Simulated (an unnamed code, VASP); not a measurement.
Two plane-wave programs on Se

File INCAR:

```
PREC = Accurate
ENCUT = 600
EDIFF = 1E-7
ISMEAR = -1
SIGMA = 0.05
LREAL = False
LASPH = True
NELM = 60
ALGO = Normal
ISIF = 3
LWAVE = False
LCHARG = False
GGA = PE
IBRION = 2
NSW = 60
EDIFFG = -0.01
```

File KPOINTS:

```
regular mesh
0
Gamma
  7 7 6
```

POSCAR

```
Se
1.0
    4.3662000000      0.0000000000      0.0000000000
   -2.1831000000      3.7812401180      0.0000000000
    0.0000000000      0.0000000000      4.9536000000
Se
3
Direct
    0.7746000000      0.7746000000      0.0000000000
    0.0000000000      0.2254000000      0.6666666667
    0.2254000000      0.0000000000      0.3333333333
```

File input.yaml:

```yaml
crystal:
  lattice:
    - [4.3662, 0.0, 0.0]
    - [-2.1831, 3.781240118, 0.0]
    - [0.0, 0.0, 4.9536]
  atoms:
    - { symbol: Se, position: [0.7746, 0.7746, 0.0] }
    - { symbol: Se, position: [0.0, 0.2254, 0.6666666667] }
    - { symbol: Se, position: [0.2254, 0.0, 0.3333333333] }
hamiltonian:
  xc: pbe
  pseudopotentials: { kind: paw }
kpoints:
  mp_grid: { grid: [7, 7, 6] }
scf:
  occupations: { method: fermi_dirac, width: 0.05 }
output:
  forces: true
  stress: true
  eigenvalues: true
  write_density: true
  write_potential: true
  elf: true
  volumetric_format: npy
relax:
  f_tol: 0.01
  max_steps: 40
  cell: { stress_tol: 0.05 }
```

Alike in both runs: task relaxation of cell and atoms; functional PBE; k mesh 7 × 7 × 6; occupations fermi-dirac, width 0.05 eV; no spin polarisation.

|  | VASP | unnamed code |
| --- | --- | --- |
| version | VASP 6.6.1 | unnamed code |
| potentials or method | VASP PAW PBE potentials, release 64 (Se) | unnamed-code PAW |
| plane-wave cutoff (eV) | 600 | 420 |
| valence electrons in the cell | 18 | 48 |

The unnamed code gave:

| Quantity | Value |
| --- | --- |
| gap on the k mesh at the Fermi level, each at its own relaxed structure (eV) | 1.20 |
| relaxed volume (Å³/atom) | 29.77 |
| relaxed length of the cell vector where the two differ most in proportion (Å) | 4.521 |

Q: What did VASP give for the same quantities?

A: gap on the k mesh at the Fermi level, each at its own relaxed structure (eV): 1.19; relaxed volume (Å³/atom): 29.73; relaxed length of the cell vector where the two differ most in proportion (Å): 4.517.

VASP's potentials hold 18 valence electrons a cell and the unnamed code's 48, so a difference there can come from the potentials and not from the codes.

Noted on the unnamed code's run: odd divisions of the mesh miss points on the zone boundary, where band edges often lie, so the gap on the mesh can be too wide; the plane-wave basis is chosen anew once the cell has moved, so the energies of steps on either side of that aren't comparable.

Time and hardware:

|  | VASP | unnamed code |
| --- | --- | --- |
| wall time | not given | 19 s |
| run on | 1 core | 2 threads |
| processor | AMD EPYC 9R45 (Zen 5) | Intel Xeon 6975P-C (Granite Rapids) |
| launch command | `mpirun -np 1 vasp_std > vasp.out` | `dft run input.yaml --threads 2 --pin off --max-ram 5632MiB --backend cpu --events-out ev --progress --plain --runs-dir out` |

Each time is that of a single run on a shared host, so it is rough. The unnamed code's time covers its whole relaxation, of 7 steps. The unnamed code was a development build.
